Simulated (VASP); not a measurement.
# MoSeS in VASP: single point with PBEsol+D3(BJ)

Aim: the single point of MoSeS with PBEsol+D3(BJ).

All numbers are computed with VASP 6.6.1; they aren't measurements. Logs are shortened: lines on timing, memory, paths and dates and some standing lists are left out, and cuts for length are marked.

**1. The cell of the first run**

The cell holds a slab with vacuum, 3 atoms: a = 3.274 Å, b = 3.274 Å, c = 24.520 Å, α = 90.00°, β = 90.00°, γ = 120.00°.

**2. Single point, PBEsol+D3(BJ)**

File INCAR:

```
SYSTEM = MoSeS
PREC = Accurate ; ENCUT = 400
EDIFF = 1E-6 ; ISMEAR = 0
SIGMA = 0.04 ; LREAL = .FALSE.
LASPH = .TRUE. ; NELM = 120
ALGO = Normal ; ISIF = 2
LWAVE = .FALSE. ; LCHARG = .TRUE.
LDIPOL = .TRUE. ; IDIPOL = 3
DIPOL = 0.5 0.5 0.614 ; GGA = PS
IVDW = 12 ; LELF = .TRUE.
LVHAR = .TRUE. ; LVACPOTAV = .TRUE.
NBANDS = 20 ; GGA_COMPAT = .FALSE.
NELMDL = -8
```

File KPOINTS:

```
regular mesh
0
G
  12 12 1
  0 0 0
```

File POSCAR:

```
MoSeS
1.0
    3.2742291225      0.0000000000      0.0000000000
   -1.6371145613      2.8355655979      0.0000000000
    0.0000000000      0.0000000000     24.5200000000
S Mo Se
1 1 1
Direct
    0.0000000000      0.0000000000      0.5505785981
    0.3333333333      0.6666666667      0.6111787268
    0.0000000000      0.0000000000      0.6792998296
```

Potentials or basis: VASP PAW PBE potentials, release 64 (S, Mo_sv, Se).

On the command line:

```sh
cat potpaw_PBE.64/S/POTCAR potpaw_PBE.64/Mo_sv/POTCAR potpaw_PBE.64/Se/POTCAR > POTCAR
mpirun -np 1 vasp_std > vasp.out
```

OUTCAR:

```text
SYSTEM = MoSeS
   PREC = Accurate
   ENCUT = 400
   EDIFF = 1E-6
   ISMEAR = 0
   LREAL = .FALSE.
   LASPH = .TRUE.
   NELM = 120
   ISIF = 2
   GGA = PS
   IVDW = 12
   NELMDL = -8
 IVDW          = 12

 ion  position               nearest neighbor table
   1  0.000  0.000  0.551-   2 2.40   2 2.40   2 2.40
   2  0.333  0.667  0.611-   1 2.40   1 2.40   1 2.40   3 2.52   3 2.52   3 2.52
   3  0.000  0.000  0.679-   2 2.52   2 2.52   2 2.52

  LATTYP: Found a hexagonal cell.
 ALAT       =     3.2742291225
 C/A-ratio  =     7.4887856294

  Lattice vectors:

 A1 = (   3.2742291225,   0.0000000000,   0.0000000000)
 A2 = (  -1.6371145613,   2.8355655979,   0.0000000000)
 A3 = (   0.0000000000,   0.0000000000,  24.5200000000)

Analysis of symmetry for initial positions (statically):
=====================================================================
 Subroutine PRICEL returns:
 Original cell was already a primitive cell.

 Routine SETGRP: Setting up the symmetry group for a
 hexagonal supercell.

 Subroutine GETGRP returns: Found  6 space group operations
 (whereof  6 operations were pure point group operations)
 out of a pool of 24 trial point group operations.

The static configuration has the point symmetry C_3v.

Analysis of symmetry for dynamics (positions and initial velocities):
=====================================================================
 Subroutine PRICEL returns:
 Original cell was already a primitive cell.

 Routine SETGRP: Setting up the symmetry group for a
 hexagonal supercell.

 Subroutine GETGRP returns: Found  6 space group operations
 (whereof  6 operations were pure point group operations)
 out of a pool of 24 trial point group operations.

The dynamic configuration has the point symmetry C_3v.

 Subroutine INISYM returns: Found  6 space group operations
 (whereof  6 operations are pure point group operations),
 and found     1 'primitive' translations

----------------------------------------------------------------------------------------

                                     Primitive cell

  volume of cell :     227.6508

  direct lattice vectors                    reciprocal lattice vectors
     3.274229122  0.000000000  0.000000000     0.305415401  0.176331664  0.000000000
    -1.637114561  2.835565598  0.000000000     0.000000000  0.352663328  0.000000000
     0.000000000  0.000000000 24.520000000     0.000000000  0.000000000  0.040783034

  length of vectors
     3.274229122  3.274229123 24.520000000     0.352663328  0.352663328  0.040783034

  position of ions in fractional coordinates (direct lattice)
     0.000000000  0.000000000  0.550578598
     0.333333333  0.666666667  0.611178727
     0.000000000  0.000000000  0.679299830

  ion indices of the primitive-cell ions
   primitive index   ion index
                 1           1
                 2           2
                 3           3

----------------------------------------------------------------------------------------

 KPOINTS: regular mesh

Automatic generation of k-mesh.
 Grid dimensions read from file:
 generate k-points for:   12   12    1

 Generating k-lattice:

  Cartesian coordinates                     Fractional coordinates (reciprocal lattice)
     0.025451283  0.014694305  0.000000000     0.083333333  0.000000000  0.000000000
     0.000000000  0.029388611  0.000000000     0.000000000  0.083333333  0.000000000
     0.000000000  0.000000000  0.040783034     0.000000000  0.000000000  1.000000000

  Length of vectors
     0.029388611  0.029388611  0.040783034

  Shift w.r.t. Gamma in fractional coordinates (k-lattice)
     0.000000000  0.000000000  0.000000000

 Subroutine IBZKPT returns following result:
 ===========================================

 Found     19 irreducible k-points:

 Following reciprocal coordinates:
            Coordinates               Weight
  0.000000  0.000000  0.000000      1.000000
  0.083333  0.000000  0.000000      6.000000
  0.166667  0.000000  0.000000      6.000000
  0.250000  0.000000  0.000000      6.000000
  0.333333  0.000000  0.000000      6.000000
  0.416667  0.000000  0.000000      6.000000
[... 11 lines left out ...]
  0.333333  0.250000  0.000000     12.000000
  0.333333  0.333333  0.000000      2.000000
   k-points           NKPTS =     19   k-points in BZ     NKDIM =     19   number of bands    NBANDS=     20
   number of dos      NEDOS =    301   number of ions     NIONS =      3
   total plane-waves  NPLWV =  92160
   dimension x,y,z NGX =    24 NGY =   24 NGZ =  160
   dimension x,y,z NGXF=    48 NGYF=   48 NGZF=  320
   ions per type =               1   1   1
   NGX,Y,Z   is equivalent  to a cutoff of  12.19, 12.19, 10.85 a.u.
   NGXF,Y,Z  is equivalent  to a cutoff of  24.37, 24.37, 21.70 a.u.
 SYSTEM =  MoSeS
   PREC   = accura    normal or accurate (medium, high low for compatibility)
   ISTART =      0    job   : 0-new  1-cont  2-samecut
   ICHARG =      2    charge: 1-file 2-atom 10-const
   ISPIN  =      1    spin polarized calculation?
   LNONCOLLINEAR =      F non collinear calculations
   LSORBIT =      F    spin-orbit coupling
   LASPH  =      T    aspherical Exc in radial PAW
   ENCUT  =  400.0 eV  29.40 Ry    5.42 a.u.   5.34  5.34 39.99*2*pi/ulx,y,z
   NELM   =    120;   NELMIN=  2; NELMDL= -8     # of ELM steps
   EDIFF  = 0.1E-05   stopping-criterion for ELM
   LREAL  =      F    real-space projection
   EDIFFG = 0.1E-04   stopping-criterion for IOM
   NSW    =      0    number of steps for IOM
   IBRION =     -1    ionic relax: 0-MD 1-quasi-New 2-CG
   NFREE  =      0    steps in history (QN), initial steepest desc. (CG)
   ISIF   =      2    stress and relaxation
   ISYM   =      2    0-nonsym 1-usesym 2-fastsym
   POTIM  = 0.5000    time-step for ionic-motion
   TEBEG  =    0.0;   TEEND  =   0.0 temperature during run
   PSTRESS=    0.0 pullay stress
   NELECT =      26.0000    total number of electrons
   NUPDOWN=      -1.0000    fix difference up-down
   EMIN   =  10.00;   EMAX   =-10.00  energy-range for DOS
   EFERMI =   0.00;   METHOD = LEGACY
   ISMEAR =     0;   SIGMA  =   0.04  broadening in eV -4-tet -1-fermi 0-gaus
   EFERMI_NEDOS =   21; number of points for ismear=-14 and -15
   IALGO  =     38    algorithm
   IMIX   =      4    mixing-type and parameters
     AMIX     =   0.40;   BMIX     =  1.00
     AMIX_MAG =   1.60;   BMIX_MAG =  1.00
  volume/ion in A,a.u.               =      75.88       512.09
  Fermi-wavevector in a.u.,A,eV,Ry     =   0.794285  1.500980  8.583755  0.630888
  Thomas-Fermi vector in A             =   1.900387
   LORBIT       =      0    0 simple, 1 ext, 2 COOP (PROOUT), +10 PAW based schemes
   GGA     = PS    functional components
   LHFCALC =     F    Hartree Fock is set to
   AEXX    =    0.0000 exact exchange contribution
   IVDW    =    12    specifies the selected vdW correction
   LEPSILON=     F    determine dielectric tensor
   LRPA    =     F    only Hartree local field effects (RPA)
 non-spin polarized calculation
 Gauss-broadening in eV      SIGMA  =   0.04
  energy-cutoff  :      400.00
  volume of cell :      227.65
 maximum number of plane-waves:      4219
 NGX is ok and might be reduce to    24
   NGX = 11   NGY = 11   NGZ = 79

 dipolmoment           0.000000      0.000000      0.000017 electrons x Angstroem

 number of electron      25.9999999 magnetization

 dipolmoment           0.000000      0.000000     -0.035726 electrons x Angstroem

 Free energy of the ion-electron system (eV)
  ---------------------------------------------------
  ext. energy  EPLUGINS =         0.00000000
  ---------------------------------------------------
  free energy    TOTEN  =       -22.43857283 eV

  energy without entropy =      -22.43857283  energy(sigma->0) =      -22.43857283

 E-fermi :  -2.3284     XC(G=0):  -3.1537

 val. band max:       -2.5350498770   @ k =   0.0000   0.0000   0.0000
 cond. band min:      -1.3280142355   @ k =   0.3333   0.3333   0.0000
 fundamental gap:      1.2070356415
 Fermi energy:        -2.3283621337

 k-point     1 :       0.0000    0.0000    0.0000
  band No.  band energies     occupation
      1     -63.4517      2.00000
      2     -37.6255      2.00000
      3     -37.4661      2.00000
      4     -37.4661      2.00000
      5     -16.9220      2.00000
      6     -15.5243      2.00000
[... 12 lines left out ...]
     19       2.8992      0.00000
     20       3.0496      0.00000

 k-point     2 :       0.0833    0.0000    0.0000
  band No.  band energies     occupation
      1     -63.4499      2.00000
      2     -37.6214      2.00000
      3     -37.4857      2.00000
      4     -37.4705      2.00000
      5     -16.8264      2.00000
      6     -15.4809      2.00000
[... 12 lines left out ...]
     19       3.1347      0.00000
     20       3.1869      0.00000

 k-point     3 :       0.1667    0.0000    0.0000
  band No.  band energies     occupation
      1     -63.4451      2.00000
      2     -37.6106      2.00000
      3     -37.5392      2.00000
      4     -37.4827      2.00000
      5     -16.5536      2.00000
      6     -15.3580      2.00000
[... 12 lines left out ...]
     19       3.5391      0.00000
     20       3.5980      0.00000

 k-point     4 :       0.2500    0.0000    0.0000
  band No.  band energies     occupation
      1     -63.4385      2.00000
      2     -37.6114      2.00000
      3     -37.5958      2.00000
      4     -37.4994      2.00000
      5     -16.1482      2.00000
      6     -15.1783      2.00000
[... 12 lines left out ...]
     19       4.0952      0.00000
     20       4.2235      0.00000

 k-point     5 :       0.3333    0.0000    0.0000
  band No.  band energies     occupation
      1     -63.4318      2.00000
      2     -37.6826      2.00000
      3     -37.5810      2.00000
      4     -37.5160      2.00000
      5     -15.6917      2.00000
      6     -14.9819      2.00000
[... 12 lines left out ...]
     19       4.6573      0.00000
     20       4.8430      0.00000

 k-point     6 :       0.4167    0.0000    0.0000
  band No.  band energies     occupation
      1     -63.4270      2.00000
      2     -37.7345      2.00000
      3     -37.5701      2.00000
      4     -37.5282      2.00000
      5     -15.3117      2.00000
      6     -14.8237      2.00000
[... 12 lines left out ...]
     19       4.7981      0.00000
     20       4.9784      0.00000

 k-point     7 :       0.5000    0.0000    0.0000
  band No.  band energies     occupation
      1     -63.4252      2.00000
      2     -37.7534      2.00000
      3     -37.5662      2.00000
      4     -37.5327      2.00000
      5     -15.1599      2.00000
      6     -14.7616      2.00000
[... 12 lines left out ...]
     19       4.9816      0.00000
     20       5.2038      0.00000
[... 162 lines left out ...]
 k-point    15 :       0.3333    0.1667    0.0000
  band No.  band energies     occupation
      1     -63.4252      2.00000
      2     -37.7175      2.00000
      3     -37.5694      2.00000
      4     -37.5661      2.00000
      5     -15.1803      2.00000
      6     -14.7521      2.00000
[... 12 lines left out ...]
     19       5.3931      0.00000
     20       5.9080      0.00000

 k-point    16 :       0.4167    0.1667    0.0000
  band No.  band energies     occupation
      1     -63.4237      2.00000
      2     -37.7301      2.00000
      3     -37.5771      2.00000
      4     -37.5627      2.00000
      5     -15.0478      2.00000
      6     -14.6942      2.00000
[... 12 lines left out ...]
     19       5.9057      0.00000
     20       6.2688      0.00000

 k-point    17 :       0.2500    0.2500    0.0000
  band No.  band energies     occupation
      1     -63.4252      2.00000
      2     -37.7006      2.00000
      3     -37.5865      2.00000
      4     -37.5661      2.00000
      5     -15.1870      2.00000
      6     -14.7488      2.00000
[... 12 lines left out ...]
     19       5.3106      0.00000
     20       5.7213      0.00000

 k-point    18 :       0.3333    0.2500    0.0000
  band No.  band energies     occupation
      1     -63.4228      2.00000
      2     -37.7046      2.00000
      3     -37.6148      2.00000
      4     -37.5607      2.00000
      5     -14.9827      2.00000
      6     -14.6538      2.00000
[... 12 lines left out ...]
     19       5.1377      0.00000
     20       6.3201      0.00000

 k-point    19 :       0.3333    0.3333    0.0000
  band No.  band energies     occupation
      1     -63.4219      2.00000
      2     -37.6845      2.00000
      3     -37.6469      2.00000
      4     -37.5587      2.00000
      5     -14.9092      2.00000
      6     -14.6154      2.00000
[... 12 lines left out ...]
     19       4.5134      0.00000
     20       6.7042      0.00000

------------------------ aborting loop because EDIFF is reached ----------------------------------------

 Edisp (eV)   -0.76578

 E8    (eV) :    -0.5127

  FORCE on cell =-STRESS in cart. coord.  units (eV):
  Direction    XX          YY          ZZ          XY          YZ          ZX
  --------------------------------------------------------------------------------------
  -------------------------------------------------------------------------------------
  Total      -2.54122    -2.54122     0.25701     0.00000     0.00000    -0.00000
  in kB     -17.88475   -17.88475     1.80877     0.00000     0.00000    -0.00000
  external pressure =      -11.32 kB  Pullay stress =        0.00 kB

 VOLUME and BASIS-vectors are now :
 -----------------------------------------------------------------------------
  energy-cutoff  :      400.00
  volume of cell :      227.65
      direct lattice vectors                 reciprocal lattice vectors
     3.274229122  0.000000000  0.000000000     0.305415401  0.176331664  0.000000000
    -1.637114561  2.835565598  0.000000000     0.000000000  0.352663328  0.000000000
     0.000000000  0.000000000 24.520000000     0.000000000  0.000000000  0.040783034

 POSITION                                       TOTAL-FORCE (eV/Angst)
 -----------------------------------------------------------------------------------
      0.00000      0.00000     13.50019        -0.000000     -0.000000     -0.203249
     -0.00000      1.89038     14.98610         0.000000      0.000000      0.160412
      0.00000      0.00000     16.65643         0.000000      0.000000      0.042836
 -----------------------------------------------------------------------------------
    total drift:                                0.000000     -0.000000      0.000235

  FREE ENERGIE OF THE ION-ELECTRON SYSTEM (eV)
  ---------------------------------------------------
  free  energy   TOTEN  =       -23.2043500178 eV

  energy  without entropy=      -23.2043500178  energy(sigma->0) =      -23.20435002

 vacuum level on the upper side and lower side of the slab         2.669         3.365
```

Wall time 1.7 min (1 thread of Intel Xeon 8481C, shared host); peak memory 0.31 GiB.

What came out:

| Property | Result |
| --- | --- |
| Free energy | -23.2044 eV |
| Largest force | 0.203 eV/Å |
| Band gap on the k mesh | 1.21 eV (least direct gap 1.45 eV) |
| Dispersion energy per atom | -0.255 eV |

Forces in eV/Å, atoms in the order of the input:
```
S    0.000  0.000 -0.203
Mo   0.000  0.000  0.160
Se   0.000  0.000  0.043
```

Levels at points of the mesh, in eV from the valence-band top:
| k point | band 11 | band 12 | band 13 | band 14 | band 15 | band 16 |
| --- | --- | --- | --- | --- | --- | --- |
| (0.00, 0.00, 0.00) | -1.54 | -1.54 | 0.00 | 2.61 | 2.61 | 2.99 |
| (0.50, 0.00, 0.00) | -1.91 | -1.08 | -0.79 | 1.79 | 2.25 | 3.53 |

Caveat: the PAW data sets were made with another functional, which shifts forces and pressure a little.
